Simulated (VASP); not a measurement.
# Os (P6_3/mmc) in VASP: single point with PBE

Aim: the single point of Os with PBE.

All numbers are computed with VASP 6.6.1; they aren't measurements. Logs are shortened: lines on timing, memory, paths and dates and some standing lists are left out, and cuts for length are marked.

**1. The cell of the first run**

The structure is hexagonal, space group P6_3/mmc (No. 194). Conventional cell: a = 2.754 Å, b = 2.754 Å, c = 4.345 Å, α = 90.00°, β = 90.00°, γ = 120.00°. Within 3.5 Å of Os (site symmetry -6m2) lie 12 Os at 2.69 to 2.75 Å.

**2. Single point, PBE, non-collinear spin, zero start, spin-orbit coupling**

INCAR

```
SYSTEM = Os
PREC     = Accurate       ! precision mode
ENCUT    = 520            ! plane-wave cutoff, eV
EDIFF    = 1E-6           ! SCF threshold, eV
ISMEAR   = 0              ! smearing method
SIGMA    = 0.05           ! smearing width, eV
LREAL    = .FALSE.        ! projectors in reciprocal space
LASPH    = .TRUE.         ! aspherical terms in the spheres
NELM     = 150            ! most SCF steps
ALGO     = Normal         ! electronic algorithm
ISIF     = 2              ! what is computed and relaxed
LWAVE    = .FALSE.        ! write WAVECAR
LCHARG   = .FALSE.        ! write CHGCAR
MAGMOM   = 0 0 0 0 0 0    ! initial moments
LORBIT   = 11             ! projections on sites
LSORBIT  = .TRUE.         ! spin-orbit coupling
GGA_COMPAT= .FALSE.      
LORBMOM  = .TRUE.       
LMAXMIX  = 4              ! l up to which the mixer works
GGA      = PE             ! functional
NBANDS   = 28             ! bands
```

KPOINTS

```
Automatic mesh
0
G
  18 18 10
  0 0 0
```

POSCAR

```
Os
1.0
    2.7538830134      0.0000000000      0.0000000000
   -1.3769415067      2.3849326487      0.0000000000
    0.0000000000      0.0000000000      4.3448154196
Os
2
Direct
    0.3333333333      0.6666666667      0.7500000000
    0.6666666667      0.3333333333      0.2500000000
```

Potentials or basis: VASP PAW PBE potentials, release 64 (Os).

Run with:

```sh
$ cat potpaw_PBE.64/Os/POTCAR > POTCAR
$ mpirun -np 1 vasp_ncl > vasp.out
```

OUTCAR:

```text
SYSTEM = Os
   PREC = Accurate
   ENCUT = 520
   EDIFF = 1E-6
   ISMEAR = 0
   LREAL = .FALSE.
   LASPH = .TRUE.
   NELM = 150
   ISIF = 2
   LORBIT = 11
   LSORBIT = .TRUE.
   GGA = PE

 ion  position               nearest neighbor table
   1  0.333  0.667  0.750-   2 2.69   2 2.69   2 2.69   2 2.69   2 2.69   2 2.69
   2  0.667  0.333  0.250-   1 2.69   1 2.69   1 2.69   1 2.69   1 2.69   1 2.69

  LATTYP: Found a hexagonal cell.
 ALAT       =     2.7538830134
 C/A-ratio  =     1.5777051525

  Lattice vectors:

 A1 = (   2.7538830134,   0.0000000000,   0.0000000000)
 A2 = (  -1.3769415067,   2.3849326487,   0.0000000000)
 A3 = (   0.0000000000,   0.0000000000,   4.3448154196)

Analysis of symmetry for initial positions (statically):
=====================================================================
 Subroutine PRICEL returns:
 Original cell was already a primitive cell.

 Routine SETGRP: Setting up the symmetry group for a
 hexagonal supercell.

 Subroutine GETGRP returns: Found 24 space group operations
 (whereof 12 operations were pure point group operations)
 out of a pool of 24 trial point group operations.

The static configuration has the point symmetry D_3d.
 The point group associated with its full space group is D_6h.

Analysis of symmetry for dynamics (positions and initial velocities):
=====================================================================
 Subroutine PRICEL returns:
 Original cell was already a primitive cell.

 Routine SETGRP: Setting up the symmetry group for a
 hexagonal supercell.

 Subroutine GETGRP returns: Found 24 space group operations
 (whereof 12 operations were pure point group operations)
 out of a pool of 24 trial point group operations.

The dynamic configuration has the point symmetry D_3d.
 The point group associated with its full space group is D_6h.

Analysis of structural, dynamic, and magnetic symmetry:
=====================================================================
 Subroutine PRICEL returns:
 Original cell was already a primitive cell.

 Routine SETGRP: Setting up the symmetry group for a
 hexagonal supercell.

 Subroutine GETGRP returns: Found 24 space group operations
 (whereof 12 operations were pure point group operations)
 out of a pool of 24 trial point group operations.

The overall configuration has the point symmetry D_3d.
 The point group associated with its full space group is D_6h.

 Subroutine INISYM returns: Found 24 space group operations
 (whereof 12 operations are pure point group operations),
 and found     1 'primitive' translations

----------------------------------------------------------------------------------------

                                     Primitive cell

  volume of cell :      28.5360

  direct lattice vectors                    reciprocal lattice vectors
     2.753883013  0.000000000  0.000000000     0.363123631  0.209649526  0.000000000
    -1.376941507  2.384932649  0.000000000     0.000000000  0.419299053  0.000000000
     0.000000000  0.000000000  4.344815420     0.000000000  0.000000000  0.230159375

  length of vectors
     2.753883013  2.753883013  4.344815420     0.419299053  0.419299053  0.230159375

  position of ions in fractional coordinates (direct lattice)
     0.333333333  0.666666667  0.750000000
     0.666666667  0.333333333  0.250000000

  ion indices of the primitive-cell ions
   primitive index   ion index
                 1           1
                 2           2

----------------------------------------------------------------------------------------

 KPOINTS: Automatic mesh

Automatic generation of k-mesh.
 Grid dimensions read from file:
 generate k-points for:   18   18   10

 Generating k-lattice:

  Cartesian coordinates                     Fractional coordinates (reciprocal lattice)
     0.020173535  0.011647196  0.000000000     0.055555556  0.000000000  0.000000000
     0.000000000  0.023294392  0.000000000     0.000000000  0.055555556  0.000000000
     0.000000000  0.000000000  0.023015937     0.000000000  0.000000000  0.100000000

  Length of vectors
     0.023294392  0.023294392  0.023015937

  Shift w.r.t. Gamma in fractional coordinates (k-lattice)
     0.000000000  0.000000000  0.000000000

 Subroutine IBZKPT returns following result:
 ===========================================
[... 62 lines left out ...]
   EFERMI =   0.00;   METHOD = LEGACY
   ISMEAR =     0;   SIGMA  =   0.05  broadening in eV -4-tet -1-fermi 0-gaus
   EFERMI_NEDOS =   21; number of points for ismear=-14 and -15
   IALGO  =     38    algorithm
   IMIX   =      4    mixing-type and parameters
     AMIX     =   0.40;   BMIX     =  1.00
     AMIX_MAG =   1.60;   BMIX_MAG =  1.00
  volume/ion in A,a.u.               =      14.27        96.29
  Fermi-wavevector in a.u.,A,eV,Ry     =   1.349948  2.551033 24.794724  1.822361
  Thomas-Fermi vector in A             =   2.477493
   LORBIT       =     11    0 simple, 1 ext, 2 COOP (PROOUT), +10 PAW based schemes
   GGA     = PE    functional components
   LHFCALC =     F    Hartree Fock is set to
   AEXX    =    0.0000 exact exchange contribution
   IVDW    =     0    specifies the selected vdW correction
   LEPSILON=     F    determine dielectric tensor
   LRPA    =     F    only Hartree local field effects (RPA)
 Gauss-broadening in eV      SIGMA  =   0.05
  energy-cutoff  :      520.00
  volume of cell :       28.54
 maximum number of plane-waves:      1572
   NGX = 11   NGY = 11   NGZ = 17

 number of electron      16.0000000 magnetization       0.0000000      0.0000000      0.0000000

 number of electron      15.9999999 magnetization       0.0000000     -0.0000000      0.0000000

 number of electron      15.9999999 magnetization      -0.0000000     -0.0000000     -0.0000000

 number of electron      15.9999999 magnetization      -0.0000000     -0.0000000      0.0000000

 Free energy of the ion-electron system (eV)
  ---------------------------------------------------
  ext. energy  EPLUGINS =         0.00000000
  ---------------------------------------------------
  free energy    TOTEN  =       -23.15377926 eV

  energy without entropy =      -23.15152136  energy(sigma->0) =      -23.15265031

 E-fermi :   9.2269     XC(G=0): -13.9435

 val. band max:        9.2229260456   @ k =   0.1667   0.1111   0.3000
 cond. band min:       9.2363959161   @ k =   0.3333   0.1667   0.3000
 fundamental gap:      0.0134698705
 Fermi energy:         9.2268868426

 k-point     1 :       0.0000    0.0000    0.0000
  band No.  band energies     occupation
      1      -1.5893      1.00000
      2      -1.5893      1.00000
      3       1.5544      1.00000
      4       1.5544      1.00000
      5       5.7777      1.00000
      6       5.7777      1.00000
[... 733 lines left out ...]
     27      19.5483      0.00000
     28      19.5483      0.00000

 [... further k-points ...]

------------------------ aborting loop because EDIFF is reached ----------------------------------------

  FORCE on cell =-STRESS in cart. coord.  units (eV):
  Direction    XX          YY          ZZ          XY          YZ          ZX
  --------------------------------------------------------------------------------------
  -------------------------------------------------------------------------------------
  Total        0.0889442      0.0889442      0.0735344     -0.0000000      0.0000000     -0.0000000
  in kB        4.9938456      4.9938456      4.1286494     -0.0000000      0.0000000     -0.0000000
  external PRESSURE =       4.7054469 kB  Pullay stress =       0.0000000 kB

 VOLUME and BASIS-vectors are now :
 -----------------------------------------------------------------------------
  energy-cutoff  :      520.00
  volume of cell :       28.54
      direct lattice vectors                 reciprocal lattice vectors
     2.753883013  0.000000000  0.000000000     0.363123631  0.209649526  0.000000000
    -1.376941507  2.384932649  0.000000000     0.000000000  0.419299053  0.000000000
     0.000000000  0.000000000  4.344815420     0.000000000  0.000000000  0.230159375

 POSITION                                       TOTAL-FORCE (eV/Angst)
 -----------------------------------------------------------------------------------
     -0.00000      1.58996      3.25861        -0.000000      0.000000      0.000000
      1.37694      0.79498      1.08620         0.000000     -0.000000      0.000000
 -----------------------------------------------------------------------------------
    total drift:                               -0.000000      0.000000     -0.000000

  FREE ENERGIE OF THE ION-ELECTRON SYSTEM (eV)
  ---------------------------------------------------
  free  energy   TOTEN  =       -23.1537792552 eV

  energy  without entropy=      -23.1515213587  energy(sigma->0) =      -23.15265031

 orbital moment (x)

 # of ion     p       d       tot
 ----------------------------------------
  1        -0.000  -0.000  -0.000
  2         0.000   0.000   0.000
 ----------------------------------------
           -0.000   0.000   0.000

 orbital moment (y)

 # of ion     p       d       tot
 ----------------------------------------
  1         0.000  -0.000  -0.000
  2         0.000  -0.000  -0.000
 ----------------------------------------
            0.000  -0.000  -0.000

 orbital moment (z)

 # of ion     p       d       tot
 ----------------------------------------
  1         0.000   0.000   0.000
  2         0.000   0.000   0.000
 ----------------------------------------
            0.000   0.000   0.000

 Spin-Orbit-Coupling matrix elements

 Ion:    1  E_soc:     -0.6639892
 l=   1
     0.0000000    -0.0438623    -0.0425643
    -0.0438623     0.0000000    -0.0438623
    -0.0425643    -0.0438623     0.0000000
 l=   2
     0.0000000    -0.0138177     0.0000000    -0.0138177    -0.0552155
    -0.0138177     0.0000000    -0.0389087    -0.0134019    -0.0138177
     0.0000000    -0.0389087     0.0000000    -0.0389087     0.0000000
    -0.0138177    -0.0134019    -0.0389087     0.0000000    -0.0138177
    -0.0552155    -0.0138177     0.0000000    -0.0138177     0.0000000
 l=   3
     0.0000000     0.0000000     0.0000000     0.0000000     0.0000000     0.0000000     0.0000000
     0.0000000     0.0000000     0.0000000     0.0000000     0.0000000     0.0000000     0.0000000
     0.0000000     0.0000000     0.0000000     0.0000000     0.0000000     0.0000000     0.0000000
     0.0000000     0.0000000     0.0000000     0.0000000     0.0000000     0.0000000     0.0000000
     0.0000000     0.0000000     0.0000000     0.0000000     0.0000000     0.0000000     0.0000000
     0.0000000     0.0000000     0.0000000     0.0000000     0.0000000     0.0000000     0.0000000
     0.0000000     0.0000000     0.0000000     0.0000000     0.0000000     0.0000000     0.0000000

 Ion:    2  E_soc:     -0.6639892
 l=   1
     0.0000000    -0.0438623    -0.0425643
    -0.0438623     0.0000000    -0.0438623
    -0.0425643    -0.0438623     0.0000000
 l=   2
     0.0000000    -0.0138177     0.0000000    -0.0138177    -0.0552155
    -0.0138177     0.0000000    -0.0389087    -0.0134019    -0.0138177
     0.0000000    -0.0389087     0.0000000    -0.0389087     0.0000000
    -0.0138177    -0.0134019    -0.0389087     0.0000000    -0.0138177
    -0.0552155    -0.0138177     0.0000000    -0.0138177     0.0000000
 l=   3
     0.0000000     0.0000000     0.0000000     0.0000000     0.0000000     0.0000000     0.0000000
     0.0000000     0.0000000     0.0000000     0.0000000     0.0000000     0.0000000     0.0000000
     0.0000000     0.0000000     0.0000000     0.0000000     0.0000000     0.0000000     0.0000000
     0.0000000     0.0000000     0.0000000     0.0000000     0.0000000     0.0000000     0.0000000
     0.0000000     0.0000000     0.0000000     0.0000000     0.0000000     0.0000000     0.0000000
     0.0000000     0.0000000     0.0000000     0.0000000     0.0000000     0.0000000     0.0000000
     0.0000000     0.0000000     0.0000000     0.0000000     0.0000000     0.0000000     0.0000000

 total charge

# of ion       s       p       d       tot
------------------------------------------
    1        0.653   0.778   5.980   7.411
    2        0.653   0.778   5.980   7.411
--------------------------------------------------
tot          1.306   1.555  11.961  14.822

 magnetization (x)

# of ion       s       p       d       tot
------------------------------------------
    1       -0.000  -0.000  -0.000  -0.000
    2        0.000  -0.000   0.000   0.000
--------------------------------------------------
tot          0.000  -0.000  -0.000  -0.000

 magnetization (y)

# of ion       s       p       d       tot
------------------------------------------
    1        0.000   0.000  -0.000  -0.000
    2        0.000   0.000  -0.000  -0.000
--------------------------------------------------
tot          0.000   0.000  -0.000  -0.000

 magnetization (z)

# of ion       s       p       d       tot
------------------------------------------
    1        0.000   0.000   0.000   0.000
    2        0.000   0.000   0.000   0.000
--------------------------------------------------
tot          0.000   0.000   0.000   0.000
```

Run time: 7.8 min. Hardware: 1 thread of Intel Xeon 8259CL, shared host; peak memory 0.37 GiB.

What came out:

```yaml
Free_energy: -23.1538 eV
Pressure: 0.5 GPa
Net_moment: 0.00 μB per cell
Valence_electrons_inside_the_program's_atomic_spheres: Os 7.41
```

Stress tensor (GPa, compression positive):
```
0.50 0.00 0.00
0.00 0.50 0.00
0.00 0.00 0.41
```

Moments on the atoms (μB; x, y, z):
```
Os  0.00 0.00 0.00
Os  0.00 0.00 0.00
```
